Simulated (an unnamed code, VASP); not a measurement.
## Two plane-wave programs on Al12Ga

Contents of INCAR:

```
PREC = Accurate
ENCUT = 520
EDIFF = 1E-6
ISMEAR = 0
SIGMA = 0.1
LREAL = False
LASPH = True
NELM = 150
ALGO = Normal
ISIF = 2
LWAVE = False
LCHARG = False
ISPIN = 2
MAGMOM = 0 0 0 0 0 0 0 0 0 0 0 0 1
LORBIT = 11
LDIPOL = True
IDIPOL = 3
DIPOL = 0.5 0.5 0.307
NBANDS = 40
```

KPOINTS

```
regular mesh
0
Gamma
  5 5 1
```

File POSCAR:

```
Al12Ga
1.0
    5.6343731020      0.0000000000      0.0000000000
    0.0000000000      5.6343731020      0.0000000000
    0.0000000000      0.0000000000     21.1039189491
Al Ga
12 1
Direct
    0.2500000000      0.2500000000      0.1895382564
    0.2500000000      0.7500000000      0.1895382564
    0.7500000000      0.2500000000      0.1895382564
    0.7500000000      0.7500000000      0.1895382564
    0.0000000000      0.0000000000      0.2867506898
    0.0000000000      0.5000000000      0.2867506898
    0.5000000000      0.0000000000      0.2867506898
    0.5000000000      0.5000000000      0.2867506898
    0.2500000000      0.2500000000      0.3840006668
    0.2500000000      0.7500000000      0.3840006668
    0.7500000000      0.2500000000      0.3840006668
    0.7500000000      0.7500000000      0.3840006668
    0.4166666667      0.4166666667      0.5493727955
```

Input for the unnamed code:

```yaml
crystal:
  lattice:
    - [5.634373102, 0.0, 0.0]
    - [0.0, 5.634373102, 0.0]
    - [0.0, 0.0, 21.1039189491]
  atoms:
    - { symbol: Al, position: [0.25, 0.25, 0.1895382564] }
    - { symbol: Al, position: [0.25, 0.75, 0.1895382564] }
    - { symbol: Al, position: [0.75, 0.25, 0.1895382564] }
    - { symbol: Al, position: [0.75, 0.75, 0.1895382564] }
    - { symbol: Al, position: [0.0, 0.0, 0.2867506898] }
    - { symbol: Al, position: [0.0, 0.5, 0.2867506898] }
    - { symbol: Al, position: [0.5, 0.0, 0.2867506898] }
    - { symbol: Al, position: [0.5, 0.5, 0.2867506898] }
    - { symbol: Al, position: [0.25, 0.25, 0.3840006668] }
    - { symbol: Al, position: [0.25, 0.75, 0.3840006668] }
    - { symbol: Al, position: [0.75, 0.25, 0.3840006668] }
    - { symbol: Al, position: [0.75, 0.75, 0.3840006668] }
    - { symbol: Ga, position: [0.4166666667, 0.4166666667, 0.5493727955], spin: 1.0 }
basis:
  ecutwfc: 420
kpoints:
  mp_grid: { grid: [5, 5, 1] }
hamiltonian:
  xc: lda
  pseudopotentials: { kind: paw, paw: { folder: soft_1 } }
scf:
  occupations: { method: gaussian, width: 0.1 }
output:
  forces: true
  eigenvalues: true
  populations: true
magnetization:
  spin_polarized: true
efield:
  axis: 3
  dipole_correction: true
  ramp_width: 0.04
```

Alike in both runs: task single point; functional LDA; k mesh 5 × 5 × 1; occupations gaussian, width 0.1 eV; collinear spin.

```csv
,VASP,unnamed code
version,VASP 6.6.1,unnamed code
potentials or method,"VASP PAW LDA potentials, release 64 (Al, Ga_d)","scalar-relativistic, plane waves, PAW"
plane-wave cutoff (eV),520,420
valence electrons in the cell,49,49
```

```csv
,VASP,unnamed code,unnamed code less VASP
gap on the k mesh at the Fermi level (eV),none,none,-
rms of the force components (eV/Å),0.218,0.217,-0.0009
net moment per atom (μB),0.00,0.00,0.000
```

The unnamed code warns that its potentials were made for another functional, while VASP's fit it. LDA's correlation is that of Perdew and Zunger in VASP and of Perdew and Wang (1992) in the unnamed code. Atom by atom the forces differ by 0.001 eV/Å (rms over components). A gap of «none» marks a metal or a gap that the smearing closes. The unnamed code's warnings: seeded moment not kept.

How long it took:

|  | unnamed code | VASP |
| --- | --- | --- |
| wall time | 70 s | not given |
| run on | 1 thread | 1 core |
| processor | Intel Xeon Platinum 8488C (Sapphire Rapids) | virtual AMD Turin |
| launch command | `dft run input.yaml --threads 1 --pin off --max-ram 3072MiB --backend cpu --events-out ev --progress --plain --runs-dir out` | `mpirun -np 1 vasp_std > vasp.out` |

Each run was timed once on a shared host, so it is rough. A run may also have computed things that aren't shown. The unnamed code was a development build.
